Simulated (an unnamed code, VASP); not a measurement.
# One calculation of MnO, two programs

```
Mn O
1.0
     0.00000    2.22391    2.22391
     2.22391    0.00000    2.22391
     2.22391    2.22391    0.00000
Mn O
1 1
Direct
  0.00000 0.00000 0.00000
  0.50000 0.50000 0.50000
```

Alike in both runs: functional HSE06; k mesh 5 × 5 × 5; occupations fermi-dirac, width 0.05 eV; collinear spin.

|  | VASP | unnamed code |
| --- | --- | --- |
| version | VASP 6.6.1 | unnamed code |
| potentials or method | VASP PAW PBE potentials, release 64 (Mn_sv, O) | unnamed-code PAW |
| plane-wave cutoff (eV) | 520 | 420 |
| valence electrons in the cell | 21 | 21 |
| task | single point | band structure |

The unnamed code gave:

```
gap on the k mesh at the Fermi level (eV)                     : 1.45
least direct gap on the mesh (eV)                             : 4.05
net moment per atom (μB)                                      : 2.50
size of the moment on the site where the two differ most (μB) : 4.31
```

Task: Which values does VASP return?

Result: gap on the k mesh at the Fermi level (eV): 1.43; least direct gap on the mesh (eV): 4.05; net moment per atom (μB): 2.50; size of the moment on the site where the two differ most (μB): 4.41.

Site moments also hang on the region over which each program counts them.

The k mesh is coarse, so the values compare programs but aren't converged. Noted on the unnamed code's run: the magnetic or orbital state may not be the lowest; the k mesh misses the band edges, so the gap on the mesh is wider than the one along the path.

Time and hardware:

- unnamed code: 71 s of wall time on 2 threads of an Intel Xeon 6975P-C (Granite Rapids), started by `dft run input.yaml --threads 2 --pin off --max-ram 5632MiB --backend cpu --events-out ev --progress --plain --runs-dir out`.

Each time is that of a single run on a host shared with other jobs, which can slow it. A run may also have computed things that aren't shown. The unnamed code was a development build.
